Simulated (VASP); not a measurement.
# LaGdO2 (Pmmm) in VASP: notebook

The runs below take LaGdO2 through single point, with PBE.

Everything below comes from runs of VASP 6.6.1. Logs are shortened: lines on timing, memory, paths and dates and some standing lists are left out, and cuts for length are marked.

## 1. The cell of the first run

The structure is orthorhombic, space group Pmmm (No. 47). Conventional cell: a = 3.088 Å, b = 3.186 Å, c = 6.585 Å, α = 90.00°, β = 90.00°, γ = 90.00°. Within 3.3 Å of La (site symmetry mmm) lie 4 O at 2.53 Å and 4 La at 3.09 to 3.19 Å. Within 3.4 Å of Gd (site symmetry mmm) lie 8 O at 2.56 Å and 4 Gd at 3.09 to 3.19 Å. Within 3.3 Å of O (site symmetry mm2) lie 2 La at 2.53 Å and 4 Gd at 2.56 Å and 5 O at 2.57 to 3.19 Å.

The cell was generated, and may not be a known phase.

## 2. Single point, PBE, collinear spin, ferromagnetic start

The input, INCAR:

```
ALGO = Normal
EDIFF = 1E-6
ENCUT = 600
GGA = PE
GGA_COMPAT = False
ISIF = 2
ISMEAR = 0
ISPIN = 2
LASPH = True
LCHARG = True
LELF = True
LMAXMIX = 6
LORBIT = 11
LREAL = False
LVHAR = True
LWAVE = False
MAGMOM = 0 7 0 0
NBANDS = 32
NELM = 200
PREC = Accurate
SIGMA = 0.1
```

The input, KPOINTS:

```
k-points
0
Gamma
  6 4 4
```

The input, POSCAR:

```
LaGdO2
1.0
    3.0883616544      0.0000000000      0.0000000000
    0.0000000000      3.1860646419      0.0000000000
    0.0000000000      0.0000000000      6.5853971018
La Gd O
1 1 2
Direct
    0.0000000000      0.0000000000      0.5000000000
    0.0000000000      0.5000000000      0.0000000000
    0.5000000000      0.0000000000      0.8050371007
    0.5000000000      0.0000000000      0.1949628993
```

Potentials or basis: VASP PAW PBE potentials, release 64 (La, Gd, O).

Command:

```sh
$ cat potpaw_PBE.64/La/POTCAR potpaw_PBE.64/Gd/POTCAR potpaw_PBE.64/O/POTCAR > POTCAR
$ mpirun -np 1 vasp_std > vasp.out
```

OUTCAR:

```text
EDIFF = 1E-6
   ENCUT = 600
   GGA = PE
   ISIF = 2
   ISMEAR = 0
   ISPIN = 2
   LASPH = True
   LORBIT = 11
   LREAL = False
   NELM = 200
   PREC = Accurate

 ion  position               nearest neighbor table
   1  0.000  0.000  0.500-   3 2.53   4 2.53   3 2.53   4 2.53
   2  0.000  0.500  0.000-   3 2.56   4 2.56   3 2.56   4 2.56   3 2.56   4 2.56   3 2.56   4 2.56

   3  0.500  0.000  0.805-   1 2.53   1 2.53   2 2.56   2 2.56   2 2.56   2 2.56
   4  0.500  0.000  0.195-   1 2.53   1 2.53   2 2.56   2 2.56   2 2.56   2 2.56

  LATTYP: Found a simple orthorhombic cell.
 ALAT       =     3.0883616544
 B/A-ratio  =     1.0316358634
 C/A-ratio  =     2.1323270519

  Lattice vectors:

 A1 = (   3.0883616544,   0.0000000000,   0.0000000000)
 A2 = (   0.0000000000,   3.1860646419,   0.0000000000)
 A3 = (   0.0000000000,   0.0000000000,   6.5853971018)

Analysis of symmetry for initial positions (statically):
=====================================================================
 Subroutine PRICEL returns:
 Original cell was already a primitive cell.

 Routine SETGRP: Setting up the symmetry group for a
 simple orthorhombic supercell.

 Subroutine GETGRP returns: Found  8 space group operations
 (whereof  8 operations were pure point group operations)
 out of a pool of  8 trial point group operations.

The static configuration has the point symmetry D_2h.

Analysis of symmetry for dynamics (positions and initial velocities):
=====================================================================
 Subroutine PRICEL returns:
 Original cell was already a primitive cell.

 Routine SETGRP: Setting up the symmetry group for a
 simple orthorhombic supercell.

 Subroutine GETGRP returns: Found  8 space group operations
 (whereof  8 operations were pure point group operations)
 out of a pool of  8 trial point group operations.

The dynamic configuration has the point symmetry D_2h.

Analysis of structural, dynamic, and magnetic symmetry:
=====================================================================
 Subroutine PRICEL returns:
 Original cell was already a primitive cell.

 Routine SETGRP: Setting up the symmetry group for a
 simple orthorhombic supercell.

 Subroutine GETGRP returns: Found  8 space group operations
 (whereof  8 operations were pure point group operations)
 out of a pool of  8 trial point group operations.

The overall configuration has the point symmetry D_2h.

 Subroutine INISYM returns: Found  8 space group operations
 (whereof  8 operations are pure point group operations),
 and found     1 'primitive' translations

----------------------------------------------------------------------------------------

                                     Primitive cell

  volume of cell :      64.7985

  direct lattice vectors                    reciprocal lattice vectors
     3.088361654  0.000000000  0.000000000     0.323796275  0.000000000  0.000000000
     0.000000000  3.186064642  0.000000000     0.000000000  0.313866827  0.000000000
     0.000000000  0.000000000  6.585397102     0.000000000  0.000000000  0.151851131

  length of vectors
     3.088361654  3.186064642  6.585397102     0.323796275  0.313866827  0.151851131

  position of ions in fractional coordinates (direct lattice)
     0.000000000  0.000000000  0.500000000
     0.000000000  0.500000000  0.000000000
     0.500000000  0.000000000  0.805037101
     0.500000000  0.000000000  0.194962899

  ion indices of the primitive-cell ions
   primitive index   ion index
                 1           1
                 2           2
                 3           3
                 4           4

----------------------------------------------------------------------------------------

 KPOINTS: k-points

Automatic generation of k-mesh.
 Grid dimensions read from file:
 generate k-points for:    6    4    4

 Generating k-lattice:

  Cartesian coordinates                     Fractional coordinates (reciprocal lattice)
     0.053966046  0.000000000  0.000000000     0.166666667  0.000000000  0.000000000
     0.000000000  0.078466707  0.000000000     0.000000000  0.250000000  0.000000000
     0.000000000  0.000000000  0.037962783     0.000000000  0.000000000  0.250000000

  Length of vectors
     0.053966046  0.078466707  0.037962783

  Shift w.r.t. Gamma in fractional coordinates (k-lattice)
     0.000000000  0.000000000  0.000000000

 Subroutine IBZKPT returns following result:
 ===========================================

 Found     36 irreducible k-points:

 Following reciprocal coordinates:
            Coordinates               Weight
  0.000000  0.000000  0.000000      1.000000
  0.166667  0.000000  0.000000      2.000000
  0.333333  0.000000  0.000000      2.000000
  0.500000  0.000000  0.000000      1.000000
  0.000000  0.250000  0.000000      2.000000
  0.166667  0.250000  0.000000      4.000000
[... 16 lines left out ...]
  0.333333  0.500000  0.250000      4.000000
  0.500000  0.500000  0.250000      2.000000
 [... further k-points ...]
   k-points           NKPTS =     36   k-points in BZ     NKDIM =     36   number of bands    NBANDS=     32
   number of dos      NEDOS =    301   number of ions     NIONS =      4
   total plane-waves  NPLWV =  42336
   dimension x,y,z NGX =    28 NGY =   28 NGZ =   54
   dimension x,y,z NGXF=    56 NGYF=   56 NGZF=  108
   ions per type =               1   1   2
   NGX,Y,Z   is equivalent  to a cutoff of  15.07, 14.61, 13.63 a.u.
   NGXF,Y,Z  is equivalent  to a cutoff of  30.14, 29.22, 27.26 a.u.
 SYSTEM =  unknown system
   PREC   = accura    normal or accurate (medium, high low for compatibility)
   ISTART =      0    job   : 0-new  1-cont  2-samecut
   ICHARG =      2    charge: 1-file 2-atom 10-const
   ISPIN  =      2    spin polarized calculation?
   LNONCOLLINEAR =      F non collinear calculations
   LSORBIT =      F    spin-orbit coupling
   LASPH  =      T    aspherical Exc in radial PAW
   ENCUT  =  600.0 eV  44.10 Ry    6.64 a.u.   6.17  6.36 13.15*2*pi/ulx,y,z
   NELM   =    200;   NELMIN=  2; NELMDL= -5     # of ELM steps
   EDIFF  = 0.1E-05   stopping-criterion for ELM
   LREAL  =      F    real-space projection
   EDIFFG = 0.1E-04   stopping-criterion for IOM
   NSW    =      0    number of steps for IOM
   IBRION =     -1    ionic relax: 0-MD 1-quasi-New 2-CG
   NFREE  =      0    steps in history (QN), initial steepest desc. (CG)
   ISIF   =      2    stress and relaxation
   ISYM   =      2    0-nonsym 1-usesym 2-fastsym
   POTIM  = 0.5000    time-step for ionic-motion
   TEBEG  =    0.0;   TEEND  =   0.0 temperature during run
   PSTRESS=    0.0 pullay stress
   NELECT =      41.0000    total number of electrons
   NUPDOWN=      -1.0000    fix difference up-down
   EMIN   =  10.00;   EMAX   =-10.00  energy-range for DOS
   EFERMI =   0.00;   METHOD = LEGACY
   ISMEAR =     0;   SIGMA  =   0.10  broadening in eV -4-tet -1-fermi 0-gaus
   EFERMI_NEDOS =   21; number of points for ismear=-14 and -15
   IALGO  =     38    algorithm
   IMIX   =      4    mixing-type and parameters
     AMIX     =   0.40;   BMIX     =  1.00
     AMIX_MAG =   1.60;   BMIX_MAG =  1.00
  volume/ion in A,a.u.               =      16.20       109.32
  Fermi-wavevector in a.u.,A,eV,Ry     =   1.405447  2.655910 26.875343  1.975282
  Thomas-Fermi vector in A             =   2.527907
   LORBIT       =     11    0 simple, 1 ext, 2 COOP (PROOUT), +10 PAW based schemes
   GGA     = PE    functional components
   LHFCALC =     F    Hartree Fock is set to
   AEXX    =    0.0000 exact exchange contribution
   IVDW    =     0    specifies the selected vdW correction
   LEPSILON=     F    determine dielectric tensor
   LRPA    =     F    only Hartree local field effects (RPA)
 spin polarized calculation
 Gauss-broadening in eV      SIGMA  =   0.10
  energy-cutoff  :      600.00
  volume of cell :       64.80
 maximum number of plane-waves:      2190
 NGX is ok and might be reduce to    28
   NGX = 13   NGY = 13   NGZ = 27

 number of electron      40.9999998 magnetization       6.8562225

 Free energy of the ion-electron system (eV)
  ---------------------------------------------------
  ext. energy  EPLUGINS =         0.00000000
  ---------------------------------------------------
  free energy    TOTEN  =       -36.10672786 eV

  energy without entropy =      -36.09936936  energy(sigma->0) =      -36.10304861

 E-fermi :   7.9588     XC(G=0): -11.2873

 val. band max:        7.9407043373   @ k =   0.0000   0.0000   0.0000
 cond. band min:       7.9752403635   @ k =   0.5000   0.0000   0.5000
 fundamental gap:      0.0345360262
 Fermi energy:         7.9587617652

 spin component 1

 k-point     1 :       0.0000    0.0000    0.0000
  band No.  band energies     occupation
      1     -37.5778      1.00000
      2     -25.0565      1.00000
      3     -15.3936      1.00000
      4     -14.5181      1.00000
      5     -14.2820      1.00000
      6     -11.0383      1.00000
[... 829 lines left out ...]
     31      10.7293      0.00000
     32      10.7707      0.00000

 [... further k-points ...]

 spin component 2

 k-point     1 :       0.0000    0.0000    0.0000
  band No.  band energies     occupation
      1     -34.4679      1.00000
      2     -25.1124      1.00000
      3     -13.6989      1.00000
      4     -12.2350      1.00000
      5     -11.9742      1.00000
      6     -11.0068      1.00000
[... 829 lines left out ...]
     31      10.7287      0.00000
     32      10.7752      0.00000

 [... further k-points ...]

------------------------ aborting loop because EDIFF is reached ----------------------------------------

  FORCE on cell =-STRESS in cart. coord.  units (eV):
  Direction    XX          YY          ZZ          XY          YZ          ZX
  --------------------------------------------------------------------------------------
  -------------------------------------------------------------------------------------
  Total        0.0144279      0.0605024     -0.0627484      0.0000000      0.0000000      0.0000000
  in kB        0.3567373      1.4959549     -1.5514876      0.0000000      0.0000000      0.0000000
  external PRESSURE =       0.1004015 kB  Pullay stress =       0.0000000 kB

 VOLUME and BASIS-vectors are now :
 -----------------------------------------------------------------------------
  energy-cutoff  :      600.00
  volume of cell :       64.80
      direct lattice vectors                 reciprocal lattice vectors
     3.088361654  0.000000000  0.000000000     0.323796275  0.000000000  0.000000000
     0.000000000  3.186064642  0.000000000     0.000000000  0.313866827  0.000000000
     0.000000000  0.000000000  6.585397102     0.000000000  0.000000000  0.151851131

 POSITION                                       TOTAL-FORCE (eV/Angst)
 -----------------------------------------------------------------------------------
      0.00000      0.00000      3.29270         0.000000      0.000000      0.000000
      0.00000      1.59303      0.00000         0.000000      0.000000      0.000000
      1.54418      0.00000      5.30149        -0.000000     -0.000000     -0.004332
      1.54418      0.00000      1.28391         0.000000      0.000000      0.004332
 -----------------------------------------------------------------------------------
    total drift:                                0.000000      0.000000     -0.000000

  FREE ENERGIE OF THE ION-ELECTRON SYSTEM (eV)
  ---------------------------------------------------
  free  energy   TOTEN  =       -36.1067278551 eV

  energy  without entropy=      -36.0993693604  energy(sigma->0) =      -36.10304861

 total charge

# of ion       s       p       d       f       tot
--------------------------------------------------
    1        2.033   5.586   1.006   0.209   8.834
    2        2.020   5.622   0.520   7.062  15.224
    3        1.555   3.413   0.000   0.000   4.968
    4        1.555   3.413   0.000   0.000   4.968
--------------------------------------------------
tot          7.163  18.034   1.527   7.272  33.995

 magnetization (x)

# of ion       s       p       d       f       tot
--------------------------------------------------
    1       -0.003   0.000  -0.095  -0.017  -0.115
    2       -0.006  -0.080   0.121   6.766   6.802
    3       -0.000  -0.016   0.000   0.000  -0.016
    4       -0.000  -0.016   0.000   0.000  -0.016
--------------------------------------------------
tot         -0.009  -0.111   0.026   6.749   6.655
```

It took 37 min on 1 thread of Oxide Virtual Turin-like, shared host; peak memory 0.34 GiB.

What came out:

```
Free energy                                           : -36.1067 eV
Pressure                                              : 0.0 GPa
Largest force                                         : 0.004 eV/Å
Net moment                                            : 6.86 μB per cell
Site moments                                          : La -0.12; Gd +6.80; O -0.02 μB
Valence electrons inside the program's atomic spheres : La 8.83; Gd 15.22; O 4.97
```

Forces in eV/Å, atoms in the order of the input:
```
La   0.000  0.000  0.000
Gd   0.000  0.000  0.000
O    0.000  0.000 -0.004
O    0.000  0.000  0.004
```

Stress tensor (GPa, compression positive):
```
 0.04  0.00  0.00
 0.00  0.15  0.00
 0.00  0.00 -0.16
```

Levels at points of the mesh, in eV from the Fermi level:
Spin up:
```
           k point  band 21  band 22  band 23  band 24  band 25  band 26  band 27  band 28
(0.00, 0.00, 0.00)    -3.14    -3.06    -2.64    -1.98    -1.56    -0.53     1.67     2.09
(0.50, 0.00, 0.00)    -3.90    -3.68    -2.79    -0.48     0.57     1.25     1.79     1.95
(0.00, 0.50, 0.00)    -4.08    -3.17    -3.01    -0.08     0.50     0.80     1.42     2.07
(0.50, 0.50, 0.00)    -4.57    -4.56    -3.72    -1.36     0.34     1.20     2.05     2.18
(0.00, 0.00, 0.50)    -3.66    -3.47    -3.21    -1.59    -1.36    -0.21     0.55     1.95
(0.50, 0.00, 0.50)    -4.19    -2.93    -2.85     0.02     0.62     1.10     1.88     2.31
(0.00, 0.50, 0.50)    -3.89    -3.77    -2.86    -1.34     0.54     1.47     2.11     2.15
(0.50, 0.50, 0.50)    -4.23    -3.92    -2.46    -1.67    -0.90     1.99     2.11     2.20
```
Spin down:
```tsv
k point	band 14	band 15	band 16	band 17	band 18	band 19	band 20	band 21
(0.00, 0.00, 0.00)	-3.45	-3.38	-2.83	-2.04	-1.20	-0.02	0.24	0.47
(0.50, 0.00, 0.00)	-4.17	-3.95	-3.37	-0.38	0.33	0.46	0.49	0.55
(0.00, 0.50, 0.00)	-4.02	-3.69	-2.96	-0.17	-0.08	0.28	0.56	0.63
(0.50, 0.50, 0.00)	-4.99	-4.87	-4.07	-1.58	0.02	0.35	0.41	0.58
(0.00, 0.00, 0.50)	-3.70	-3.64	-3.55	-1.80	-0.57	-0.30	0.30	0.45
(0.50, 0.00, 0.50)	-4.12	-3.43	-2.89	-0.18	0.32	0.46	0.49	0.54
(0.00, 0.50, 0.50)	-4.14	-3.76	-3.36	-0.86	0.28	0.39	0.43	0.43
(0.50, 0.50, 0.50)	-4.33	-3.89	-2.70	-1.93	-0.72	0.36	0.41	0.51
```

Caveat: the k points lie up to 0.49 Å⁻¹ apart; spin-orbit coupling is left out, which moves the levels of the heavy elements; a cell with one magnetic atom can't hold antiferromagnetic order, which such compounds often take; semilocal functionals describe open f shells poorly, which spoils levels, moments and volumes. With open d or f shells a metallic result of PBE can be an artefact of self-interaction; +U or a hybrid may open a gap.

[end of part 1 of 2]
